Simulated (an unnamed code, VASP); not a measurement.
# Two plane-wave programs on CdO

INCAR

```
SYSTEM = CdO
PREC     = Accurate       ! precision mode
ENCUT    = 700            ! plane-wave cutoff, eV
EDIFF    = 1E-6           ! SCF threshold, eV
ISMEAR   = -1             ! smearing method
SIGMA    = 0.02           ! smearing width, eV
LREAL    = .FALSE.        ! projectors in reciprocal space
LASPH    = .TRUE.         ! aspherical terms in the spheres
NELM     = 120            ! most SCF steps
ALGO     = Normal         ! electronic algorithm
ISIF     = 2              ! what is computed and relaxed
LWAVE    = .FALSE.        ! write WAVECAR
LCHARG   = .FALSE.        ! write CHGCAR
GGA      = PE             ! functional
NBANDS   = 20             ! bands
GGA_COMPAT= .FALSE.
```

File KPOINTS:

```
regular mesh
0
G
  8 8 8
  0 0 0
```

POSCAR

```
CdO
1.0
    0.0000000000      2.3599241783      2.3599241783
    2.3599241783      0.0000000000      2.3599241783
    2.3599241783      2.3599241783      0.0000000000
Cd O
1 1
Direct
    0.0000000000      0.0000000000      0.0000000000
    0.5000000000      0.5000000000      0.5000000000
```

Input for the unnamed code:

```yaml
crystal:
  lattice:
    - [0.0, 2.3599241783, 2.3599241783]
    - [2.3599241783, 0.0, 2.3599241783]
    - [2.3599241783, 2.3599241783, 0.0]
  atoms:
    - { symbol: Cd, position: [0.0, 0.0, 0.0] }
    - { symbol: O, position: [0.5, 0.5, 0.5] }
kpoints:
  mp_grid: { grid: [8, 8, 8] }
hamiltonian:
  xc: pbe
scf:
  occupations: { method: fermi_dirac, width: 0.02 }
  n_extra_bands: 4
output:
  forces: true
  stress: true
  eigenvalues: true
```

Alike in both runs: task single point; functional PBE; k mesh 8 × 8 × 8; occupations fermi-dirac, width 0.02 eV; no spin polarisation.

```csv
,VASP,unnamed code
version,VASP 6.6.1,unnamed code
potentials or method,"VASP PAW PBE potentials, release 64 (Cd_sv_GW, O)","plane waves, PAW"
plane-wave cutoff (eV),700,420
valence electrons in the cell,26,26
```

```tsv
	VASP	unnamed code	unnamed code less VASP
pressure (GPa)	3.9	4.1	+0.21
```

The functional is the same, so the differences come from potentials, cutoffs and numerics.

Cost of the runs:

- unnamed code: 0.57 s of wall time on 2 threads of an Arm Neoverse V1, started by `dft run input.yaml --threads 2 --pin off --max-ram 3686MiB --backend cpu --events-out ev --progress --plain --runs-dir out`.

Each time is that of a single run on a shared host, so it is rough. A run may also have computed things that aren't shown. The unnamed code was a development build.
